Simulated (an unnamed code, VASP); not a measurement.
## Two plane-wave programs on RbBr3

File INCAR:

```
SYSTEM = RbBr3
ALGO = Normal
EDIFF = 1E-6
ENCUT = 500
GGA = PE
GGA_COMPAT = .False.
ISIF = 2
ISMEAR = 1
LASPH = .True.
LCHARG = .False.
LREAL = .False.
LWAVE = .False.
NBANDS = 23
NELM = 120
PREC = Accurate
SIGMA = 0.05
```

KPOINTS

```
k-points
0
Gamma
  14 14 14
  0 0 0
```

The input POSCAR:

```
RbBr3
1.0
   -2.2585671000      2.2585671000      6.4370042300
    2.2585671000     -2.2585671000      6.4370042300
    2.2585671000      2.2585671000     -6.4370042300
Rb Br
1 3
Direct
    0.0000000000      0.0000000000      0.0000000000
    0.7500000000      0.2500000000      0.5000000000
    0.2500000000      0.7500000000      0.5000000000
    0.5000000000      0.5000000000      0.0000000000
```

Input for the unnamed code:

```yaml
crystal:
  lattice:
    - [-2.2585671, 2.2585671, 6.43700423]
    - [2.2585671, -2.2585671, 6.43700423]
    - [2.2585671, 2.2585671, -6.43700423]
  atoms:
    - { symbol: Rb, position: [0.0, 0.0, 0.0] }
    - { symbol: Br, position: [0.75, 0.25, 0.5] }
    - { symbol: Br, position: [0.25, 0.75, 0.5] }
    - { symbol: Br, position: [0.5, 0.5, 0.0] }
basis:
  ecutwfc: 420
kpoints:
  mp_grid: { grid: [14, 14, 14] }
hamiltonian:
  xc: pbe
scf:
  occupations: { method: cold, width: 0.05 }
output:
  forces: true
  stress: true
  eigenvalues: true
```

Alike in both runs: task single point; functional PBE; k mesh 14 × 14 × 14; no spin polarisation.

|  | VASP | unnamed code |
| --- | --- | --- |
| version | VASP 6.6.1 | unnamed code |
| potentials or method | VASP PAW PBE potentials, release 64 (Rb_sv, Br) | scalar-relativistic, plane waves, PAW |
| plane-wave cutoff (eV) | 500 | 420 |
| occupations | methfessel-paxton of order 1, width 0.05 eV | cold, width 0.05 eV |
| valence electrons in the cell | 30 | 30 |

VASP gave:

```
gap on the k mesh at the Fermi level (eV)                     : none
pressure (GPa)                                                : 0.7
traceless stress, the component that is largest in VASP (GPa) : 0.36
```

Problem. Which values does the unnamed code return?

Solution. gap on the k mesh at the Fermi level (eV): none; pressure (GPa): 0.7; traceless stress, the component that is largest in VASP (GPa): 0.38.

A gap of «none» marks a metal or a gap that the smearing closes.
